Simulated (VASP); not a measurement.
A run of VASP 6.6.1:

The input INCAR:

```
PREC     = Accurate       # precision mode
ENCUT    = 600            # plane-wave cutoff, eV
EDIFF    = 1E-7           # SCF threshold, eV
ISMEAR   = 0              # smearing method
SIGMA    = 0.1            # smearing width, eV
LREAL    = F              # projectors in reciprocal space
LASPH    = T              # aspherical terms in the spheres
NELM     = 120            # most SCF steps
ALGO     = Normal         # electronic algorithm
ISIF     = 3              # what is computed and relaxed
LWAVE    = F              # write WAVECAR
LCHARG   = F              # write CHGCAR
GGA      = PE             # functional
IBRION   = 2              # ionic algorithm
NSW      = 100            # ionic steps
EDIFFG   = -0.002         # ionic threshold
GGA_COMPAT= F            
NELMIN   = 4
```

The input KPOINTS:

```
regular mesh
0
Gamma
  20 20 20
```

The input POSCAR:

```
Cu
1.0
    0.0000000000      1.7909550000      1.7909550000
    1.7909550000      0.0000000000      1.7909550000
    1.7909550000      1.7909550000      0.0000000000
Cu
1
Direct
    0.0000000000      0.0000000000      0.0000000000
```

Potentials or basis: VASP PAW PBE potentials, release 64 (Cu).

Launch:

```console
$ cat potpaw_PBE.64/Cu/POTCAR > POTCAR
$ mpirun -np 1 vasp_std > vasp.out
```

Hardware: 1 thread of Intel Xeon 8259CL, on a shared host.

How long does it take, and how much memory?

Run time: 110 s on 1 thread of Intel Xeon 8259CL (shared host), peak memory 0.16 GiB. Counts: scf iterations 27, k points 256, ion steps 3.
